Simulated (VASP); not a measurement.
# Al3C in VASP: a series of runs

Runs on Al3C. Level: PBE. Tasks: single point.

Everything below comes from runs of VASP 6.6.1. Logs are shortened: lines on timing, memory, paths and dates and some standing lists are left out, and cuts for length are marked.

## (1) The cell of the first run

The cell holds a slab with vacuum, 4 atoms: a = 2.857 Å, b = 2.857 Å, c = 21.601 Å, α = 90.00°, β = 90.00°, γ = 120.00°.

## (2) Single point, PBE, collinear spin

Input file INCAR:

```
ALGO = Normal ; DIPOL = 0.5 0.5 0.343
EDIFF = 1E-6 ; ENCUT = 520
GGA = PE ; GGA_COMPAT = False
IDIPOL = 3 ; ISIF = 2
ISMEAR = 0 ; ISPIN = 2
LASPH = True ; LCHARG = False
LDIPOL = True ; LORBIT = 11
LREAL = False ; LWAVE = False
MAGMOM = 0 0 0 2 ; NBANDS = 18
NELM = 200 ; NELMDL = -8
PREC = Accurate ; SIGMA = 0.1
```

Input file KPOINTS:

```
k-points
0
Gamma
  9 9 1
```

Input file POSCAR:

```
Al3C
1.0
    2.8567582918      0.0000000000      0.0000000000
   -1.4283791459      2.4740252532      0.0000000000
    0.0000000000      0.0000000000     21.6013782090
Al C
3 1
Direct
    0.6666666667      0.3333333333      0.1851733700
    0.3333333333      0.6666666667      0.2916813796
    0.0000000000      0.0000000000      0.3981865474
    0.3333333333     -0.3333333333      0.4967913670
```

Potentials or basis: VASP PAW PBE potentials, release 64 (Al, C).

The run is started by

```
$ cat potpaw_PBE.64/Al/POTCAR potpaw_PBE.64/C/POTCAR > POTCAR
$ mpirun -np 1 vasp_std > vasp.out
```

OUTCAR:

```text
EDIFF = 1E-6
   ENCUT = 520
   GGA = PE
   ISIF = 2
   ISMEAR = 0
   ISPIN = 2
   LASPH = True
   LORBIT = 11
   LREAL = False
   NELM = 200
   NELMDL = -8
   PREC = Accurate

 ion  position               nearest neighbor table
   1  0.667  0.333  0.185-   2 2.83   2 2.83   2 2.83
   2  0.333  0.667  0.292-   3 2.83   3 2.83   3 2.83   1 2.83   1 2.83   1 2.83
   3  0.000  0.000  0.398-   4 2.69   4 2.69   4 2.69   2 2.83   2 2.83   2 2.83
   4  0.333  0.667  0.497-   3 2.69   3 2.69   3 2.69

  LATTYP: Found a hexagonal cell.
 ALAT       =     2.8567582918
 C/A-ratio  =     7.5615001350

  Lattice vectors:

 A1 = (   2.8567582918,   0.0000000000,   0.0000000000)
 A2 = (  -1.4283791459,   2.4740252532,   0.0000000000)
 A3 = (   0.0000000000,   0.0000000000,  21.6013782090)

Analysis of symmetry for initial positions (statically):
=====================================================================
 Subroutine PRICEL returns:
 Original cell was already a primitive cell.

 Routine SETGRP: Setting up the symmetry group for a
 hexagonal supercell.

 Subroutine GETGRP returns: Found  6 space group operations
 (whereof  6 operations were pure point group operations)
 out of a pool of 24 trial point group operations.

The static configuration has the point symmetry C_3v.

Analysis of symmetry for dynamics (positions and initial velocities):
=====================================================================
 Subroutine PRICEL returns:
 Original cell was already a primitive cell.

 Routine SETGRP: Setting up the symmetry group for a
 hexagonal supercell.

 Subroutine GETGRP returns: Found  6 space group operations
 (whereof  6 operations were pure point group operations)
 out of a pool of 24 trial point group operations.

The dynamic configuration has the point symmetry C_3v.

Analysis of structural, dynamic, and magnetic symmetry:
=====================================================================
 Subroutine PRICEL returns:
 Original cell was already a primitive cell.

 Routine SETGRP: Setting up the symmetry group for a
 hexagonal supercell.

 Subroutine GETGRP returns: Found  6 space group operations
 (whereof  6 operations were pure point group operations)
 out of a pool of 24 trial point group operations.

The overall configuration has the point symmetry C_3v.

 Subroutine INISYM returns: Found  6 space group operations
 (whereof  6 operations are pure point group operations),
 and found     1 'primitive' translations

----------------------------------------------------------------------------------------

                                     Primitive cell

  volume of cell :     152.6719

  direct lattice vectors                    reciprocal lattice vectors
     2.856758292  0.000000000  0.000000000     0.350047116  0.202099796  0.000000000
    -1.428379146  2.474025253  0.000000000     0.000000000  0.404199593  0.000000000
     0.000000000  0.000000000 21.601378209     0.000000000  0.000000000  0.046293343

  length of vectors
     2.856758292  2.856758292 21.601378209     0.404199593  0.404199593  0.046293343

  position of ions in fractional coordinates (direct lattice)
     0.666666667  0.333333333  0.185173370
     0.333333333  0.666666667  0.291681380
     0.000000000  0.000000000  0.398186547
     0.333333333  0.666666667  0.496791367

  ion indices of the primitive-cell ions
   primitive index   ion index
                 1           1
                 2           2
                 3           3
                 4           4

----------------------------------------------------------------------------------------

 KPOINTS: k-points

Automatic generation of k-mesh.
 Grid dimensions read from file:
 generate k-points for:    9    9    1

 Generating k-lattice:

  Cartesian coordinates                     Fractional coordinates (reciprocal lattice)
     0.038894124  0.022455533  0.000000000     0.111111111  0.000000000  0.000000000
     0.000000000  0.044911066  0.000000000     0.000000000  0.111111111  0.000000000
     0.000000000  0.000000000  0.046293343     0.000000000  0.000000000  1.000000000

  Length of vectors
     0.044911066  0.044911066  0.046293343

  Shift w.r.t. Gamma in fractional coordinates (k-lattice)
     0.000000000  0.000000000  0.000000000

 Subroutine IBZKPT returns following result:
 ===========================================

 Found     12 irreducible k-points:

 Following reciprocal coordinates:
            Coordinates               Weight
  0.000000  0.000000  0.000000      1.000000
  0.111111 -0.000000  0.000000      6.000000
  0.222222 -0.000000  0.000000      6.000000
  0.333333 -0.000000  0.000000      6.000000
  0.444444 -0.000000  0.000000      6.000000
  0.111111  0.111111  0.000000      6.000000
  0.222222  0.111111  0.000000     12.000000
  0.333333  0.111111  0.000000     12.000000
  0.444444  0.111111  0.000000      6.000000
  0.222222  0.222222  0.000000      6.000000
  0.333333  0.222222  0.000000     12.000000
  0.333333  0.333333  0.000000      2.000000
   k-points           NKPTS =     12   k-points in BZ     NKDIM =     12   number of bands    NBANDS=     18
   number of dos      NEDOS =    301   number of ions     NIONS =      4
   total plane-waves  NPLWV =  93312
   dimension x,y,z NGX =    24 NGY =   24 NGZ =  162
   dimension x,y,z NGXF=    48 NGYF=   48 NGZF=  324
   ions per type =               3   1
   NGX,Y,Z   is equivalent  to a cutoff of  13.97, 13.97, 12.47 a.u.
   NGXF,Y,Z  is equivalent  to a cutoff of  27.93, 27.93, 24.94 a.u.
 SYSTEM =  unknown system
   PREC   = accura    normal or accurate (medium, high low for compatibility)
   ISTART =      0    job   : 0-new  1-cont  2-samecut
   ICHARG =      2    charge: 1-file 2-atom 10-const
   ISPIN  =      2    spin polarized calculation?
   LNONCOLLINEAR =      F non collinear calculations
   LSORBIT =      F    spin-orbit coupling
   LASPH  =      T    aspherical Exc in radial PAW
   ENCUT  =  520.0 eV  38.22 Ry    6.18 a.u.   5.31  5.31 40.16*2*pi/ulx,y,z
   NELM   =    200;   NELMIN=  2; NELMDL= -8     # of ELM steps
   EDIFF  = 0.1E-05   stopping-criterion for ELM
   LREAL  =      F    real-space projection
   EDIFFG = 0.1E-04   stopping-criterion for IOM
   NSW    =      0    number of steps for IOM
   IBRION =     -1    ionic relax: 0-MD 1-quasi-New 2-CG
   NFREE  =      0    steps in history (QN), initial steepest desc. (CG)
   ISIF   =      2    stress and relaxation
   ISYM   =      2    0-nonsym 1-usesym 2-fastsym
   POTIM  = 0.5000    time-step for ionic-motion
   TEBEG  =    0.0;   TEEND  =   0.0 temperature during run
   PSTRESS=    0.0 pullay stress
   NELECT =      13.0000    total number of electrons
   NUPDOWN=      -1.0000    fix difference up-down
   EMIN   =  10.00;   EMAX   =-10.00  energy-range for DOS
   EFERMI =   0.00;   METHOD = LEGACY
   ISMEAR =     0;   SIGMA  =   0.10  broadening in eV -4-tet -1-fermi 0-gaus
   EFERMI_NEDOS =   21; number of points for ismear=-14 and -15
   IALGO  =     38    algorithm
   IMIX   =      4    mixing-type and parameters
     AMIX     =   0.40;   BMIX     =  1.00
     AMIX_MAG =   1.60;   BMIX_MAG =  1.00
  volume/ion in A,a.u.               =      38.17       257.57
  Fermi-wavevector in a.u.,A,eV,Ry     =   0.720227  1.361032  7.057714  0.518727
  Thomas-Fermi vector in A             =   1.809625
   LORBIT       =     11    0 simple, 1 ext, 2 COOP (PROOUT), +10 PAW based schemes
   GGA     = PE    functional components
   LHFCALC =     F    Hartree Fock is set to
   AEXX    =    0.0000 exact exchange contribution
   IVDW    =     0    specifies the selected vdW correction
   LEPSILON=     F    determine dielectric tensor
   LRPA    =     F    only Hartree local field effects (RPA)
 spin polarized calculation
 Gauss-broadening in eV      SIGMA  =   0.10
  energy-cutoff  :      520.00
  volume of cell :      152.67
 maximum number of plane-waves:      4139
 NGX is ok and might be reduce to    24

 dipolmoment           0.000000      0.000000     -0.062149 electrons x Angstroem

 number of electron      13.0000000 magnetization       0.0005483

 dipolmoment           0.000000      0.000000      0.095141 electrons x Angstroem

 Free energy of the ion-electron system (eV)
  ---------------------------------------------------
  ext. energy  EPLUGINS =         0.00000000
  ---------------------------------------------------
  free energy    TOTEN  =       -14.57302906 eV

  energy without entropy =      -14.55776673  energy(sigma->0) =      -14.56539790

 E-fermi :  -0.3801     XC(G=0):  -4.9108

 val. band max:       -0.4422436417   @ k =   0.3333   0.2222   0.0000
 cond. band min:      -0.3657982939   @ k =   0.1111  -0.0000   0.0000
 fundamental gap:      0.0764453478
 Fermi energy:        -0.3801171511

 spin component 1

 k-point     1 :       0.0000    0.0000    0.0000
  band No.  band energies     occupation
      1     -11.5095      1.00000
      2     -10.7044      1.00000
      3      -8.8977      1.00000
      4      -6.1705      1.00000
      5      -3.3625      1.00000
      6      -0.5913      0.99859
[... 10 lines left out ...]
     17      10.7534      0.00000
     18      10.7937      0.00000

 k-point     2 :       0.1111   -0.0000    0.0000
  band No.  band energies     occupation
      1     -11.2537      1.00000
      2     -10.4333      1.00000
      3      -8.6190      1.00000
      4      -5.8920      1.00000
      5      -3.1110      1.00000
      6      -0.3658      0.41976
[... 10 lines left out ...]
     17       8.8411      0.00000
     18       9.7174      0.00000
[... 190 lines left out ...]
 k-point    12 :       0.3333    0.3333    0.0000
  band No.  band energies     occupation
      1      -7.7770      1.00000
      2      -3.3209      1.00000
      3      -3.3181      1.00000
      4      -3.1690      1.00000
      5      -2.1765      1.00000
      6      -2.1375      1.00000
[... 10 lines left out ...]
     17       8.3686      0.00000
     18       8.8210      0.00000
 Fermi energy:        -0.3801171511

 spin component 2

 k-point     1 :       0.0000    0.0000    0.0000
  band No.  band energies     occupation
      1     -11.5093      1.00000
      2     -10.7042      1.00000
      3      -8.8976      1.00000
      4      -6.1704      1.00000
      5      -3.3623      1.00000
      6      -0.5909      0.99856
[... 10 lines left out ...]
     17      10.7527      0.00000
     18      10.7937      0.00000

 k-point     2 :       0.1111   -0.0000    0.0000
  band No.  band energies     occupation
      1     -11.2535      1.00000
      2     -10.4331      1.00000
      3      -8.6189      1.00000
      4      -5.8918      1.00000
      5      -3.1107      1.00000
      6      -0.3654      0.41736
[... 10 lines left out ...]
     17       8.8512      0.00000
     18       9.7298      0.00000
[... 190 lines left out ...]
 k-point    12 :       0.3333    0.3333    0.0000
  band No.  band energies     occupation
      1      -7.7766      1.00000
      2      -3.3208      1.00000
      3      -3.3180      1.00000
      4      -3.1689      1.00000
      5      -2.1763      1.00000
      6      -2.1374      1.00000
[... 10 lines left out ...]
     17       8.3688      0.00000
     18       8.8211      0.00000

------------------------ aborting loop because EDIFF is reached ----------------------------------------

 vacuum level on the upper side and lower side of the slab       (xc-potential included)         0.946        -1.424

  FORCE on cell =-STRESS in cart. coord.  units (eV):
  Direction    XX          YY          ZZ          XY          YZ          ZX
  --------------------------------------------------------------------------------------
  -------------------------------------------------------------------------------------
  Total       -3.0207609     -3.0207609     -4.1959508      0.0000000      0.0000000      0.0000000
  in kB      -31.7006271    -31.7006271    -44.0333663      0.0000000      0.0000000      0.0000000
  external PRESSURE =     -35.8115401 kB  Pullay stress =       0.0000000 kB

 VOLUME and BASIS-vectors are now :
 -----------------------------------------------------------------------------
  energy-cutoff  :      520.00
  volume of cell :      152.67
      direct lattice vectors                 reciprocal lattice vectors
     2.856758292  0.000000000  0.000000000     0.350047116  0.202099796  0.000000000
    -1.428379146  2.474025253  0.000000000     0.000000000  0.404199593  0.000000000
     0.000000000  0.000000000 21.601378209     0.000000000  0.000000000  0.046293343

 POSITION                                       TOTAL-FORCE (eV/Angst)
 -----------------------------------------------------------------------------------
      1.42838      0.82468      4.00000        -0.000000      0.000000     -0.154629
     -0.00000      1.64935      6.30072         0.000000      0.000000      0.136698
      0.00000      0.00000      8.60138         0.000000     -0.000000      2.173443
     -0.00000      1.64935     10.73138        -0.000000     -0.000000     -2.155511
 -----------------------------------------------------------------------------------
    total drift:                                0.000000     -0.000000      0.000032

  FREE ENERGIE OF THE ION-ELECTRON SYSTEM (eV)
  ---------------------------------------------------
  free  energy   TOTEN  =       -14.5730290596 eV

  energy  without entropy=      -14.5577667309  energy(sigma->0) =      -14.56539790

 vacuum level on the upper side and lower side of the slab         5.825         3.395

 total charge

# of ion       s       p       d       tot
------------------------------------------
    1        0.448   0.313   0.000   0.761
    2        0.431   0.335   0.000   0.766
    3        0.410   0.318   0.000   0.727
    4        1.056   0.916   0.000   1.972
--------------------------------------------------
tot          2.345   1.882   0.000   4.226

 magnetization (x)

# of ion       s       p       d       tot
------------------------------------------
    1        0.000   0.000   0.000   0.000
    2        0.000   0.000   0.000   0.000
    3        0.000  -0.000   0.000  -0.000
    4        0.000   0.000   0.000   0.000
--------------------------------------------------
tot          0.000   0.000   0.000   0.000
```

Run time: 10 min. Hardware: 1 thread of Intel Xeon 8259CL, shared host; peak memory 0.38 GiB.

Results:

```
Free energy                                           : -14.5730 eV
Largest force                                         : 2.173 eV/Å
Net moment                                            : 0.00 μB per cell
Valence electrons inside the program's atomic spheres : Al 0.76, 0.77, 0.73; C 1.97
```

Forces in eV/Å, atoms in the order of the input:
```
Al   0.000  0.000 -0.155
Al   0.000  0.000  0.137
Al   0.000  0.000  2.173
C    0.000  0.000 -2.156
```

## (3) Single point, PBE, collinear spin

Input file INCAR:

```
SYSTEM = Al3C
PREC = Accurate ; ENCUT = 520
EDIFF = 1E-6 ; ISMEAR = 0
SIGMA = 0.1 ; LREAL = .False.
LASPH = .True. ; NELM = 200
ALGO = Normal ; ISIF = 2
LWAVE = .False. ; LCHARG = .False.
ISPIN = 2 ; MAGMOM = 0 0 0 2
LORBIT = 11 ; LDIPOL = .True.
IDIPOL = 3 ; DIPOL = 0.5 0.5 0.353
GGA = PE ; NBANDS = 18
GGA_COMPAT = .False. ; NELMDL = -8
```

Input file KPOINTS:

```
regular mesh
0
Gamma
  9 9 1
  0 0 0
```

POSCAR, as its differences from that of step 2:

```diff
@@ -11,2 +11,2 @@
     0.0000000000      0.0000000000      0.3981865474
-    0.3333333333     -0.3333333333      0.4967913670
+    0.3333333333     -0.3333333333      0.5384553752
```

Potentials or basis: VASP PAW PBE potentials, release 64 (Al, C).

The run is started by

```
$ cat potpaw_PBE.64/Al/POTCAR potpaw_PBE.64/C/POTCAR > POTCAR
$ mpirun -np 1 vasp_std > vasp.out
```

Run time: 8.1 min. Hardware: 1 thread of Intel Xeon 8259CL, shared host; peak memory 0.37 GiB.

It converged, with:

| Quantity | Value |
| --- | --- |
| Free energy | -13.4000 eV |
| Largest force | 0.941 eV/Å |
| Net moment | 0.76 μB per cell |
| Site moments | Al +0.01; C +0.33 μB |
| Valence electrons inside the program's atomic spheres | Al 0.76, 0.77, 0.74; C 1.94 |

Forces on the atoms (eV/Å):
```
Al   0.000  0.000 -0.276
Al   0.000  0.000 -0.026
Al   0.000  0.000  0.941
C    0.000  0.000 -0.639
```

Levels at points of the mesh, in eV from the Fermi level:
Spin up:
```tsv
k point	band 2	band 3	band 4	band 5	band 6	band 7	band 8	band 9	band 10	band 11
(0.00, 0.00, 0.00)	-10.26	-8.89	-6.14	-3.22	-1.32	1.30	2.95	2.95	3.73	5.08
```
Spin down:
| k point | band 2 | band 3 | band 4 | band 5 | band 6 | band 7 | band 8 | band 9 | band 10 | band 11 |
| --- | --- | --- | --- | --- | --- | --- | --- | --- | --- | --- |
| (0.00, 0.00, 0.00) | -9.58 | -8.81 | -6.09 | -3.02 | -0.34 | 1.59 | 3.41 | 3.41 | 3.80 | 5.15 |

Caveat: a moment this small can come from the mesh or the smearing.
